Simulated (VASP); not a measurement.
Input of a VASP 6.6.1 run:

Contents of INCAR:

```
PREC = Accurate
ENCUT = 400
EDIFF = 1E-6
ISMEAR = -1
SIGMA = 0.1
LREAL = F
LASPH = T
NELM = 200
ALGO = Normal
ISIF = 2
LWAVE = F
LCHARG = F
ISPIN = 2
MAGMOM = 1
LORBIT = 11
LMAXMIX = 4
GGA = PE
NBANDS = 16
GGA_COMPAT = F
```

KPOINTS

```
Automatic mesh
0
Gamma
  1 1 1
```

File POSCAR:

```
Ag
1.0
    8.5000000000      0.0000000000      0.0000000000
    0.0000000000      8.8000000000      0.0000000000
    0.0000000000      0.0000000000      9.1000000000
Ag
1
Direct
    0.4939944800      0.5012839000      0.4985081100
```

Potentials or basis: VASP PAW PBE potentials, release 64 (Ag).

Launch:

```sh
$ cat potpaw_PBE.64/Ag/POTCAR > POTCAR
$ mpirun -np 1 vasp_gam > vasp.out
```

Task: What does it give for the site moments?

Result: Ag +0.32 μB.

Task: Predict the gap between the frontier levels.

Result: 0.72 eV.

Run time: the PBE single point behind this needed 1.9 min of wall time on one MPI rank of Intel Xeon 8259CL. The host was shared with other jobs.
